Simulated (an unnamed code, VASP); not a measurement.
**Two plane-wave programs on Mg3Te**

Contents of POSCAR:

```
Mg3Te
1.0
   -2.1535283599      2.1535283599      5.3174723838
    2.1535283599     -2.1535283599      5.3174723838
    2.1535283599      2.1535283599     -5.3174723838
Te Mg
1 3
Direct
    0.0000000000      0.0000000000      0.0000000000
    0.2500000000      0.7500000000      0.5000000000
    0.7500000000      0.2500000000      0.5000000000
    0.5000000000      0.5000000000      0.0000000000
```

File INCAR.step1:

```
  ALGO = Normal
  EDIFF = 1E-4
  ENCUT = 520
  GGA = PE
  ISMEAR = -1
  LASPH = T
  LCHARG = F
  LREAL = F
  LWAVE = T
  NBANDS = 14
  NELM = 80
  PREC = Accurate
  SIGMA = 0.05
```

INCAR.step2

```
  ALGO = Normal
  EDIFF = 1E-6
  ENCUT = 520
  ISIF = 2
  ISMEAR = -1
  ISTART = 1
  LASPH = T
  LCHARG = F
  LMIXTAU = T
  LREAL = F
  LWAVE = F
  METAGGA = R2SCAN
  NBANDS = 14
  NELM = 80
  PREC = Accurate
  SIGMA = 0.05
```

KPOINTS

```
k-points
0
Gamma
  9 9 9
```

The input input.yaml:

```yaml
crystal:
  lattice:
    - [-2.1535283599, 2.1535283599, 5.3174723838]
    - [2.1535283599, -2.1535283599, 5.3174723838]
    - [2.1535283599, 2.1535283599, -5.3174723838]
  atoms:
    - { symbol: Te, position: [0.0, 0.0, 0.0] }
    - { symbol: Mg, position: [0.25, 0.75, 0.5] }
    - { symbol: Mg, position: [0.75, 0.25, 0.5] }
    - { symbol: Mg, position: [0.5, 0.5, 0.0] }
hamiltonian:
  xc: r2scan
  pseudopotentials: { kind: paw }
kpoints:
  mp_grid: { grid: [9, 9, 9] }
scf:
  occupations: { method: fermi_dirac, width: 0.05 }
output:
  forces: true
  stress: true
  eigenvalues: true
```

Alike in both runs: task single point; functional r2SCAN; k mesh 9 × 9 × 9; occupations fermi-dirac, width 0.05 eV; no spin polarisation.

|  | VASP | unnamed code |
| --- | --- | --- |
| version | VASP 6.6.1 | unnamed code |
| potentials or method | VASP PAW PBE potentials, release 64 (Te, Mg) | unnamed-code PAW |
| plane-wave cutoff (eV) | 520 | 500 |
| valence electrons in the cell | 12 | 46 |

|  | VASP | unnamed code | unnamed code less VASP |
| --- | --- | --- | --- |
| gap on the k mesh at the Fermi level (eV) | none | none | - |
| pressure (GPa) | -1.7 | -1.5 | +0.18 |
| traceless stress, the component that is largest in VASP (GPa) | 0.51 | 0.51 | -0.006 |

VASP's potentials were made for PBE, not for r2SCAN. A gap of «none» marks a metal or a gap that the smearing closes. With one functional, cell and mesh, what is left measures potentials, basis and numerics. VASP's potentials hold 12 valence electrons a cell and the unnamed code's 46, so a difference there can come from the potentials and not from the codes.

Spin-orbit coupling is off throughout.

How long it took:

|  | VASP | unnamed code |
| --- | --- | --- |
| wall time | not given | 27 s |
| run on | 1 core | 2 threads |
| processor | Intel Xeon 6975P-C (Granite Rapids) | AMD EPYC 7571 |
| launch command | `mpirun -np 1 vasp_std > vasp.out` | `dft run input.yaml --threads 2 --pin off --max-ram 5632MiB --backend cpu --events-out ev --progress --plain --runs-dir out` |

Each time is that of a single run on a host shared with other jobs, which can slow it. A run may also have computed things that aren't shown. The unnamed code was a development build. These times show the scale of the cost.
